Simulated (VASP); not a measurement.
# CdO (Fm-3m) in VASP: single point with PBE

Aim: the single point of CdO with PBE.

Program: VASP 6.6.1. These are calculated values, not measurements. Logs are shortened: lines on timing, memory, paths and dates and some standing lists are left out, and cuts for length are marked.

## (1) The cell of the first run

The structure is cubic, space group Fm-3m (No. 225). The conventional cell has a = 4.699 Å, b = 4.699 Å, c = 4.699 Å, α = 90.00°, β = 90.00°, γ = 90.00°. Cd (site symmetry m-3m) has 6 O at 2.35 Å within 3.1 Å. Within 3.1 Å of O (site symmetry m-3m) lie 6 Cd at 2.35 Å.

## (2) Single point, PBE

The input, INCAR:

```
SYSTEM = CdO
ALGO     = Normal         ! electronic algorithm
EDIFF    = 1E-6           ! SCF threshold, eV
ENCUT    = 600            ! plane-wave cutoff, eV
GGA      = PE             ! functional
GGA_COMPAT= .False.      
ISIF     = 2              ! what is computed and relaxed
ISMEAR   = 0              ! smearing method
LASPH    = .True.         ! aspherical terms in the spheres
LCHARG   = .False.        ! write CHGCAR
LREAL    = .False.        ! projectors in reciprocal space
LWAVE    = .False.        ! write WAVECAR
NBANDS   = 86             ! bands
NELM     = 120            ! most SCF steps
PREC     = Accurate       ! precision mode
SIGMA    = 0.05           ! smearing width, eV
```

The input, KPOINTS:

```
k-points
0
Gamma
  2 2 2
  0 0 0
```

The input, POSCAR:

```
CdO
1.0
    0.0000000000      4.6990000000      4.6990000000
    4.6990000000      0.0000000000      4.6990000000
    4.6990000000      4.6990000000      0.0000000000
Cd O
8 8
Direct
    0.0000000000      0.0000000000      0.0000000000
    0.0000000000      0.0000000000      0.5000000000
    0.0000000000      0.5000000000      0.0000000000
    0.0000000000      0.5000000000      0.5000000000
    0.5000000000      0.0000000000      0.0000000000
    0.5000000000      0.0000000000      0.5000000000
    0.5000000000      0.5000000000      0.0000000000
    0.5000000000      0.5000000000      0.5000000000
    0.2500000000      0.2500000000      0.2500000000
    0.2500000000      0.2500000000      0.7500000000
    0.2500000000      0.7500000000      0.2500000000
    0.2500000000      0.7500000000      0.7500000000
    0.7500000000      0.2500000000      0.2500000000
    0.7500000000      0.2500000000      0.7500000000
    0.7500000000      0.7500000000      0.2500000000
    0.7500000000      0.7500000000      0.7500000000
```

Potentials or basis: VASP PAW PBE potentials, release 64 (Cd, O).

Started as:

```sh
cat potpaw_PBE.64/Cd/POTCAR potpaw_PBE.64/O/POTCAR > POTCAR
mpirun -np 1 vasp_std > vasp.out
```

OUTCAR:

```text
SYSTEM = CdO
   EDIFF = 1E-6
   ENCUT = 600
   GGA = PE
   ISIF = 2
   ISMEAR = 0
   LASPH = .True.
   LREAL = .False.
   NELM = 120
   PREC = Accurate

 ion  position               nearest neighbor table
   1  0.000  0.000  0.000-  10 2.35  11 2.35  12 2.35  13 2.35  14 2.35  15 2.35   2 3.32   3 3.32
                             5 3.32   2 3.32   4 3.32   6 3.32   3 3.32   4 3.32   7 3.32   5 3.32
   2  0.000  0.000  0.500-   9 2.35  11 2.35  12 2.35  13 2.35  14 2.35  16 2.35   1 3.32   4 3.32
                             6 3.32   1 3.32   3 3.32   5 3.32   3 3.32   4 3.32   8 3.32   5 3.32
   3  0.000  0.500  0.000-   9 2.35  10 2.35  12 2.35  13 2.35  15 2.35  16 2.35   1 3.32   4 3.32
                             7 3.32   2 3.32   4 3.32   8 3.32   1 3.32   2 3.32   5 3.32   5 3.32
   4  0.000  0.500  0.500-   9 2.35  10 2.35  11 2.35  14 2.35  15 2.35  16 2.35   2 3.32   3 3.32
                             8 3.32   1 3.32   3 3.32   7 3.32   1 3.32   2 3.32   6 3.32   6 3.32
   5  0.500  0.000  0.000-   9 2.35  10 2.35  11 2.35  14 2.35  15 2.35  16 2.35   1 3.32   6 3.32
                             7 3.32   2 3.32   6 3.32   8 3.32   3 3.32   7 3.32   8 3.32   1 3.32
   6  0.500  0.000  0.500-   9 2.35  10 2.35  12 2.35  13 2.35  15 2.35  16 2.35   2 3.32   5 3.32
                             8 3.32   1 3.32   5 3.32   7 3.32   4 3.32   7 3.32   8 3.32   1 3.32
   7  0.500  0.500  0.000-   9 2.35  11 2.35  12 2.35  13 2.35  14 2.35  16 2.35   3 3.32   5 3.32
                             8 3.32   4 3.32   6 3.32   8 3.32   1 3.32   5 3.32   6 3.32   1 3.32
   8  0.500  0.500  0.500-  10 2.35  11 2.35  12 2.35  13 2.35  14 2.35  15 2.35   4 3.32   6 3.32
                             7 3.32   3 3.32   5 3.32   7 3.32   2 3.32   5 3.32   6 3.32   2 3.32
   9  0.250  0.250  0.250-   2 2.35   3 2.35   4 2.35   5 2.35   6 2.35   7 2.35
[... 13 lines left out ...]
 A1 = (   0.0000000000,   4.6990000000,   4.6990000000)
 A2 = (   4.6990000000,   0.0000000000,   4.6990000000)
 A3 = (   4.6990000000,   4.6990000000,   0.0000000000)

Analysis of symmetry for initial positions (statically):
=====================================================================
 Subroutine PRICEL returns following result:

  LATTYP: Found a face centered cubic cell.
 ALAT       =     4.6990000000

  Lattice vectors:

 A1 = (   0.0000000000,   2.3495000000,   2.3495000000)
 A2 = (   2.3495000000,   0.0000000000,   2.3495000000)
 A3 = (   2.3495000000,   2.3495000000,   0.0000000000)

   8 primitive cells build up your supercell.

 Routine SETGRP: Setting up the symmetry group for a
 face centered cubic supercell.

 Subroutine GETGRP returns: Found 48 space group operations
 (whereof 48 operations were pure point group operations)
 out of a pool of 48 trial point group operations.

The static configuration has the point symmetry O_h .

[... 111 lines left out ...]
   NELECT =     144.0000    total number of electrons
   NUPDOWN=      -1.0000    fix difference up-down
   EMIN   =  10.00;   EMAX   =-10.00  energy-range for DOS
   EFERMI =   0.00;   METHOD = LEGACY
   ISMEAR =     0;   SIGMA  =   0.05  broadening in eV -4-tet -1-fermi 0-gaus
   EFERMI_NEDOS =   21; number of points for ismear=-14 and -15
   IALGO  =     38    algorithm
   IMIX   =      4    mixing-type and parameters
     AMIX     =   0.40;   BMIX     =  1.00
     AMIX_MAG =   1.60;   BMIX_MAG =  1.00
  volume/ion in A,a.u.               =      12.97        87.52
  Fermi-wavevector in a.u.,A,eV,Ry     =   1.449373  2.738918 28.581522  2.100683
  Thomas-Fermi vector in A             =   2.567107
   LORBIT       =      0    0 simple, 1 ext, 2 COOP (PROOUT), +10 PAW based schemes
   GGA     = PE    functional components
   LHFCALC =     F    Hartree Fock is set to
   AEXX    =    0.0000 exact exchange contribution
   IVDW    =     0    specifies the selected vdW correction
   LEPSILON=     F    determine dielectric tensor
   LRPA    =     F    only Hartree local field effects (RPA)
 non-spin polarized calculation
 Gauss-broadening in eV      SIGMA  =   0.05
  energy-cutoff  :      600.00
  volume of cell :      207.51
 maximum number of plane-waves:      6934
 NGX is ok and might be reduce to    54

 number of electron     144.0000034 magnetization

 Free energy of the ion-electron system (eV)
  ---------------------------------------------------
  ext. energy  EPLUGINS =         0.00000000
  ---------------------------------------------------
  free energy    TOTEN  =       -61.41140126 eV

  energy without entropy =      -61.39684088  energy(sigma->0) =      -61.40412107

 E-fermi :   2.0753     XC(G=0): -11.7008

 val. band max:        2.0346035775   @ k =   0.0000   0.0000   0.0000
 cond. band min:       4.6571136027   @ k =   0.5000   0.0000   0.0000
 fundamental gap:      2.6225100251
 Fermi energy:         2.0752775524

 k-point     1 :       0.0000    0.0000    0.0000
  band No.  band energies     occupation
      1     -15.3312      2.00000
      2     -14.6875      2.00000
      3     -14.6875      2.00000
      4     -14.6875      2.00000
      5     -14.5348      2.00000
      6     -14.5348      2.00000
[... 250 lines left out ...]
     83      10.5498      0.00000
     84      10.5500      0.00000
 [bands above 84 left out]

------------------------ aborting loop because EDIFF is reached ----------------------------------------

  FORCE on cell =-STRESS in cart. coord.  units (eV):
  Direction    XX          YY          ZZ          XY          YZ          ZX
  --------------------------------------------------------------------------------------
  -------------------------------------------------------------------------------------
  Total        9.9424648      9.9424648      9.9424648      0.0000000      0.0000000      0.0000000
  in kB       76.7641270     76.7641270     76.7641270      0.0000000      0.0000000      0.0000000
  external PRESSURE =      76.7641270 kB  Pullay stress =       0.0000000 kB

 VOLUME and BASIS-vectors are now :
 -----------------------------------------------------------------------------
  energy-cutoff  :      600.00
  volume of cell :      207.51
      direct lattice vectors                 reciprocal lattice vectors
     0.000000000  4.699000000  4.699000000    -0.106405618  0.106405618  0.106405618
     4.699000000  0.000000000  4.699000000     0.106405618 -0.106405618  0.106405618
     4.699000000  4.699000000  0.000000000     0.106405618  0.106405618 -0.106405618

 POSITION                                       TOTAL-FORCE (eV/Angst)
 -----------------------------------------------------------------------------------
      0.00000      0.00000      0.00000         0.000000      0.000000     -0.000000
      2.34950      2.34950      0.00000        -0.000000      0.000000     -0.000000
      2.34950      0.00000      2.34950        -0.000000      0.000000     -0.000000
      4.69900      2.34950      2.34950        -0.000000     -0.000000     -0.000000
      0.00000      2.34950      2.34950        -0.000000     -0.000000      0.000000
      2.34950      4.69900      2.34950         0.000000     -0.000000      0.000000
[... 8 lines left out ...]
      4.69900      4.69900      7.04850        -0.000000      0.000000      0.000000
      7.04850      7.04850      7.04850         0.000000      0.000000      0.000000
 -----------------------------------------------------------------------------------
    total drift:                               -0.000000      0.000000      0.000000

  FREE ENERGIE OF THE ION-ELECTRON SYSTEM (eV)
  ---------------------------------------------------
  free  energy   TOTEN  =       -61.4114012615 eV

  energy  without entropy=      -61.3968408833  energy(sigma->0) =      -61.40412107
```

OSZICAR:

```text
N       E                     dE             d eps       ncg     rms          rms(c)
DAV:   1     0.153059416609E+04    0.15306E+04   -0.85343E+04   532   0.195E+03
DAV:   2     0.546263644073E+02   -0.14760E+04   -0.14000E+04   542   0.505E+02
DAV:   3    -0.732575090596E+02   -0.12788E+03   -0.12524E+03   584   0.153E+02
DAV:   4    -0.759795721445E+02   -0.27221E+01   -0.27096E+01   554   0.224E+01
DAV:   5    -0.760068558281E+02   -0.27284E-01   -0.27267E-01   564   0.191E+00    0.300E+01
DAV:   6    -0.614930921663E+02    0.14514E+02   -0.62193E+01   756   0.544E+01    0.250E+01
DAV:   7    -0.616128207275E+02   -0.11973E+00   -0.82299E+00   534   0.134E+01    0.140E+01
DAV:   8    -0.615431866823E+02    0.69634E-01   -0.21366E+00   536   0.581E+00    0.306E+00
DAV:   9    -0.614089367375E+02    0.13425E+00   -0.41561E-01   698   0.320E+00    0.604E-01
DAV:  10    -0.614113851907E+02   -0.24485E-02   -0.37322E-02   530   0.840E-01    0.232E-01
DAV:  11    -0.614115701663E+02   -0.18498E-03   -0.50747E-03   596   0.292E-01    0.214E-01
DAV:  12    -0.614114015147E+02    0.16865E-03   -0.77372E-04   566   0.146E-01    0.250E-02
DAV:  13    -0.614114019907E+02   -0.47597E-06   -0.51887E-05   512   0.274E-02    0.759E-03
DAV:  14    -0.614114012615E+02    0.72921E-06   -0.44200E-06   462   0.945E-03
   1 F= -.61411401E+02 E0= -.61404121E+02  d E =-.145604E-01
```

stdout:

```text
POSCAR found type information on POSCAR CdO
 POSCAR found :  2 types and      16 ions
 scaLAPACK will be used
 LDA part: xc-table for (Slater+PW92), standard interpolation
 POSCAR, INCAR and KPOINTS ok, starting setup
 FFT: planning ... GRIDC
 FFT: planning ... GRID_SOFT
 FFT: planning ... GRID
 WAVECAR not read
 entering main loop
```

Wall time 2.2 min (1 thread of Intel Xeon 8259CL, shared host); peak memory 0.41 GiB.

Results:

- Free energy: -61.4114 eV
- Pressure: 7.7 GPa
- Band gap on the k mesh: zero (filled and empty bands touch)

Levels at points of the mesh, in eV from the Fermi level:
| k point | band 69 | band 70 | band 71 | band 72 | band 73 | band 74 | band 75 | band 76 |
| --- | --- | --- | --- | --- | --- | --- | --- | --- |
| (0.00, 0.00, 0.00) | -0.04 | -0.04 | -0.04 | -0.04 | -0.04 | 3.85 | 3.85 | 3.85 |
| (0.50, 0.00, 0.00) | -0.68 | -0.68 | -0.68 | -0.68 | 2.58 | 2.58 | 5.35 | 5.35 |
| (0.50, 0.50, 0.00) | -0.15 | -0.15 | -0.15 | -0.15 | 3.54 | 3.54 | 5.16 | 5.16 |

Caveat: the k points lie up to 0.58 Å⁻¹ apart; semilocal functionals underestimate gaps, and a narrow one can read as zero.

The gap in the log of VASP goes by the Fermi energy; the results here count the filled bands.